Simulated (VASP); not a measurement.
Crystal: Tl.

```xyz
2
Lattice="3.4560 0.0000 0.0000 -1.7280 2.9930 0.0000 0.0000 0.0000 5.5250" Properties=species:S:1:pos:R:3 pbc="T T T"
Tl    1.7280    0.9977    4.1438
Tl    0.0000    1.9953    1.3813
```

| Property | Result |
| --- | --- |
| Program | VASP 6.6.1 |
| Task | relaxation of cell and atoms |
| Functional | PBEsol |
| Dispersion | D4 |
| Potentials or basis | VASP PAW PBE potentials, release 64 (Tl_d) |
| Cutoff | 600 eV |
| k mesh | 9 × 9 × 5 |
| Occupations | fermi-dirac, width 0.05 eV |
| Spin | no spin polarisation |

At the start: pressure -1.0 GPa; volume 28.57 Å³/atom.

Problem. Where does the relaxation end?

Solution. Over 7 steps the energy falls by 6.7 meV/atom and the volume is 27.74 Å³/atom (-2.9 %); space group P6_3/mmc (No. 194, to 0.1 Å) before and after.

The path:
```csv
step,energy change (eV),largest force (eV/Å),pressure (GPa),volume (Å³)
1,0.0000,0.0000,-0.98,57.15
2,-0.0078,0.0000,-0.08,55.71
3,-0.0084,0.0000,0.39,55.13
4,-0.0085,0.0000,0.26,55.23
5,-0.0111,0.0000,0.15,55.32
6,-0.0132,0.0000,-0.06,55.53
7,-0.0135,0.0000,0.01,55.48
```

Final structure:
```xyz
2
Lattice="3.3669 0.0000 0.0000 -1.6835 2.9159 0.0000 0.0000 0.0000 5.6507" Properties=species:S:1:pos:R:3 pbc="T T T"
Tl    1.6835    0.9720    4.2381
Tl    0.0000    1.9439    1.4127
```

The cell as given is a measured one (28.57 Å³/atom); PBEsol+D4 puts the equilibrium volume -2.9 % from it, thermal expansion not counted.

Caveat: the PAW data sets were made with another functional, which shifts forces and pressure a little.

Cost: the PBEsol+D4 cell relaxation behind this (2 atoms in its input) took 1.7 min of wall time on one MPI rank of Intel Xeon Platinum 8488C (Sapphire Rapids). The command was `mpirun -np 1 vasp_std > vasp.out`. The host was shared with other jobs, which can slow a run.
